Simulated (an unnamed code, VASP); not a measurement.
Given: the input of a run of VASP 6.6.1 on CS2.

Contents of INCAR:

```
PREC = Accurate
ENCUT = 520
EDIFF = 1E-6
ISMEAR = -1
SIGMA = 0.05
LREAL = False
LASPH = True
NELM = 60
ALGO = Normal
ISIF = 2
LWAVE = False
LCHARG = False
GGA = PS
NBANDS = 25
```

The input KPOINTS:

```
regular mesh
0
Gamma
  5 5 3
```

POSCAR

```
CS2
1.0
    3.6457880000     -2.9943140000      0.0000000000
    3.6457880000      2.9943140000      0.0000000000
    0.0000000000      0.0000000000     10.0482821400
S C
4 2
Direct
    0.1815210000      0.8184790000      0.8868670000
    0.3184790000      0.6815210000      0.3868670000
    0.6815210000      0.3184790000      0.6131330000
    0.8184790000      0.1815210000      0.1131330000
    0.5000000000      0.5000000000      0.5000000000
    0.0000000000      0.0000000000      0.0000000000
```

Potentials or basis: VASP PAW PBE potentials, release 64 (S, C).

Run with:

```sh
$ cat potpaw_PBE.64/S/POTCAR potpaw_PBE.64/C/POTCAR > POTCAR
$ mpirun -np 1 vasp_std > vasp.out
```

Set up the same calculation for the unnamed code. Potentials there: unnamed-code PAW.

As run (the cutoff follows the program's own potentials):

The input input.yaml:

```yaml
crystal:
  lattice:
    - [3.645788, -2.994314, 0.0]
    - [3.645788, 2.994314, 0.0]
    - [0.0, 0.0, 10.04828214]
  atoms:
    - { symbol: S, position: [0.181521, 0.818479, 0.886867] }
    - { symbol: S, position: [0.318479, 0.681521, 0.386867] }
    - { symbol: S, position: [0.681521, 0.318479, 0.613133] }
    - { symbol: S, position: [0.818479, 0.181521, 0.113133] }
    - { symbol: C, position: [0.5, 0.5, 0.5] }
    - { symbol: C, position: [0.0, 0.0, 0.0] }
hamiltonian:
  xc: pbesol
  pseudopotentials: { kind: paw }
kpoints:
  mp_grid: { grid: [5, 5, 3] }
scf:
  occupations: { method: fermi_dirac, width: 0.05 }
output:
  forces: true
  stress: true
  eigenvalues: true
```

Potentials or basis: unnamed-code PAW.

Launch:

```sh
$ dft run input.yaml --threads 1 --pin off --max-ram 3584MiB --backend cpu --events-out ev --progress --plain --runs-dir out
```

Both were run:

|  | VASP | unnamed code | unnamed code less VASP |
| --- | --- | --- | --- |
| gap on the k mesh at the Fermi level (eV) | 3.43 | 3.41 | -0.019 |
| least direct gap on the mesh (eV) | 3.43 | 3.41 | -0.019 |
| pressure (GPa) | -1.6 | -1.3 | +0.33 |
| traceless stress, the component that is largest in VASP (GPa) | 1.42 | 1.11 | -0.305 |
| rms of the force components (eV/Å) | 0.433 | 0.341 | -0.0927 |

VASP's potentials were made for PBE, not for PBEsol. Atom by atom the forces differ by 0.093 eV/Å (rms over components).

Noted on the unnamed code's run: odd divisions of the mesh miss points on the zone boundary, where band edges often lie, so the gap on the mesh can be too wide.

Run times:

|  | VASP | unnamed code |
| --- | --- | --- |
| wall time | not given | 4 s |
| run on | 1 core | 1 thread |
| processor | virtual AMD Turin | Intel Xeon at 2.3 GHz |
| launch command | `mpirun -np 1 vasp_std > vasp.out` | `dft run input.yaml --threads 1 --pin off --max-ram 3584MiB --backend cpu --events-out ev --progress --plain --runs-dir out` |

Each time is that of a single run on a shared host, so it is rough. A time includes anything else that the run computed. The unnamed code was a development build. These times show the scale of the cost.
